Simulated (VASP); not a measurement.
A run of VASP 6.6.1 is set up as follows.

Contents of INCAR:

```
SYSTEM = LiF
PREC = Accurate
ENCUT = 750
EDIFF = 1E-6
ISMEAR = 0
SIGMA = 0.02
LREAL = .FALSE.
LASPH = .TRUE.
NELM = 120
ALGO = Normal
ISIF = 2
LWAVE = .FALSE.
LCHARG = .FALSE.
GGA = PE
NBANDS = 12
GGA_COMPAT = .FALSE.
```

The input KPOINTS:

```
Automatic mesh
0
G
  10 10 10
  0 0 0
```

POSCAR

```
LiF
1.0
    0.0000000000      2.0737278665      2.0737278665
    2.0737278665      0.0000000000      2.0737278665
    2.0737278665      2.0737278665      0.0000000000
Li F
1 1
Direct
    0.0000000000      0.0000000000      0.0000000000
    0.5000000000      0.5000000000      0.5000000000
```

Potentials or basis: VASP PAW PBE potentials, release 64 (Li_sv, F).

Launch:

```console
$ cat potpaw_PBE.64/Li_sv/POTCAR potpaw_PBE.64/F/POTCAR > POTCAR
$ mpirun -np 1 vasp_std > vasp.out
```

(1) What does it give for the band gap on the k mesh?

(2) Predict the pressure.

## Answers

(1) 8.34 eV.

(2) -4.1 GPa.

Caveat: the cell stands under tension.

Timing: the PBE single point behind this (2 atoms in its input) took 12 s on one MPI rank of Intel Xeon (Emerald Rapids). The host was shared with other jobs, which can slow a run.
